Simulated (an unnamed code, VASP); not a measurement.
# PtSe in VASP and in the unnamed code

```
CELL_PARAMETERS angstrom
0.00000 2.79841 2.79841
2.79841 0.00000 2.79841
2.79841 2.79841 0.00000
ATOMIC_POSITIONS crystal
Pt 0.50000 0.50000 0.50000
Se 0.00000 0.00000 0.00000
```

Alike in both runs: task relaxation of cell and atoms; functional PBE; k mesh 8 × 8 × 8; occupations fermi-dirac, width 0.05 eV; no spin polarisation.

|  | VASP | unnamed code |
| --- | --- | --- |
| version | VASP 6.6.1 | unnamed code |
| potentials or method | VASP PAW PBE potentials, release 64 (Pt, Se) | unnamed-code PAW |
| plane-wave cutoff (eV) | 600 | 420 |
| valence electrons in the cell | 16 | 34 |

|  | VASP | unnamed code | unnamed code less VASP |
| --- | --- | --- | --- |
| gap on the k mesh at the Fermi level, each at its own relaxed structure (eV) | none | none | - |
| relaxed volume (Å³/atom) | 18.47 | 18.47 | -0.001 |
| relaxed cell length with the largest relative difference (Å) | 3.738 | 3.738 | -0.0001 |

A gap of «none» marks a metal or a gap that the smearing closes. VASP's potentials hold 16 valence electrons a cell and the unnamed code's 34, so a difference there can come from the potentials and not from the codes.

Neither program's run includes spin-orbit coupling. Noted on VASP's run: the volume moved by over 15 %. Noted on the unnamed code's run: the volume moved by over 15 %; the plane-wave basis is chosen anew once the cell has moved, so the energies of steps on either side of that aren't comparable.

Time and hardware:

|  | VASP | unnamed code |
| --- | --- | --- |
| wall time | not given | 9.4 s |
| run on | 1 core | 2 threads |
| processor | Intel Xeon 8259CL | Intel Xeon Platinum 8375C (Ice Lake) |
| launch command | `mpirun -np 1 vasp_std > vasp.out` | `dft run input.yaml --threads 2 --pin off --max-ram 5632MiB --backend cpu --events-out ev --progress --plain --runs-dir out` |

Each run was timed once on a host shared with other jobs, which can slow it. The unnamed code's time covers its whole relaxation, of 6 steps. The unnamed code was a development build.
